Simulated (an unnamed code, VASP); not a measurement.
Two plane-wave programs on Si3Se2

INCAR

```
SYSTEM = Si3Se2
PREC = Accurate
ENCUT = 600
EDIFF = 1E-7
ISMEAR = 0
SIGMA = 0.1
LREAL = .FALSE.
LASPH = .TRUE.
NELM = 80
ALGO = Normal
ISIF = 3
LWAVE = .FALSE.
LCHARG = .FALSE.
GGA = PE
IBRION = 2
NSW = 90
EDIFFG = -0.04
```

File KPOINTS:

```
regular mesh
0
G
  3 3 3
  0 0 0
```

The input POSCAR:

```
Si3Se2
1.0
    3.1514466324      1.8194885615      5.7361061256
   -3.1514466324      1.8194885615      5.7361061256
    0.0000000000     -3.6389771232      5.7361061256
Si Se
6 4
Direct
    0.0562500000      0.4437500000      0.7500000000
    0.7500000000      0.0562500000      0.4437500000
    0.4437500000      0.7500000000      0.0562500000
    0.9437500000      0.5562500000      0.2500000000
    0.2500000000      0.9437500000      0.5562500000
    0.5562500000      0.2500000000      0.9437500000
    0.8521800000      0.8521800000      0.8521800000
    0.6478200000      0.6478200000      0.6478200000
    0.1478200000      0.1478200000      0.1478200000
    0.3521800000      0.3521800000      0.3521800000
```

Input for the unnamed code:

```yaml
crystal:
  lattice:
    - [3.1514466324, 1.8194885615, 5.7361061256]
    - [-3.1514466324, 1.8194885615, 5.7361061256]
    - [0.0, -3.6389771232, 5.7361061256]
  atoms:
    - { symbol: Si, position: [0.05625, 0.44375, 0.75] }
    - { symbol: Si, position: [0.75, 0.05625, 0.44375] }
    - { symbol: Si, position: [0.44375, 0.75, 0.05625] }
    - { symbol: Si, position: [0.94375, 0.55625, 0.25] }
    - { symbol: Si, position: [0.25, 0.94375, 0.55625] }
    - { symbol: Si, position: [0.55625, 0.25, 0.94375] }
    - { symbol: Se, position: [0.85218, 0.85218, 0.85218] }
    - { symbol: Se, position: [0.64782, 0.64782, 0.64782] }
    - { symbol: Se, position: [0.14782, 0.14782, 0.14782] }
    - { symbol: Se, position: [0.35218, 0.35218, 0.35218] }
basis:
  ecutwfc: 420
kpoints:
  mp_grid: { grid: [3, 3, 3] }
hamiltonian:
  xc: pbe
scf:
  occupations: { method: gaussian, width: 0.1 }
  lower_state_search: "off"
output:
  forces: true
  stress: true
  eigenvalues: true
relax:
  adjacent_minimum: "off"
  f_tol: 0.04
  max_steps: 70
  cell: { stress_tol: 0.4 }
```

Alike in both runs: task relaxation of cell and atoms; functional PBE; k mesh 3 × 3 × 3; occupations gaussian, width 0.1 eV; no spin polarisation.

|  | VASP | unnamed code |
| --- | --- | --- |
| version | VASP 6.6.1 | unnamed code |
| potentials or method | VASP PAW PBE potentials, release 64 (Si, Se), cutoff 600 eV | scalar-relativistic, plane waves, PAW |
| valence electrons in the cell | 48 | 88 |

The unnamed code gave:

| Quantity | Value |
| --- | --- |
| gap on the k mesh at the Fermi level, each at its own relaxed structure (eV) | 0.20 |
| relaxed volume (Å³/atom) | 27.93 |
| relaxed cell length with the largest relative difference (Å) | 7.438 |

What did VASP give for the same quantities?

gap on the k mesh at the Fermi level, each at its own relaxed structure (eV): 0.17; relaxed volume (Å³/atom): 28.25; relaxed cell length with the largest relative difference (Å): 7.549.

VASP's potentials hold 48 valence electrons a cell and the unnamed code's 88, so a difference there can come from the potentials and not from the codes.

Noted on VASP's run: the volume moved by over 15 %.

How long it took:

|  | unnamed code | VASP |
| --- | --- | --- |
| wall time | 67 s | not given |
| run on | 1 thread | 1 core |
| processor | Intel Xeon Platinum 8488C (Sapphire Rapids) | Intel Xeon 6975P-C (Granite Rapids) |
| launch command | `dft run input.yaml --threads 1 --pin off --max-ram 2560MiB --backend cpu --events-out ev --progress --plain --runs-dir out` | `mpirun -np 1 vasp_std > vasp.out` |

Each run was timed once on a host shared with other jobs, which can slow it. The unnamed code's time covers its whole relaxation, of 13 steps. The unnamed code was a development build.
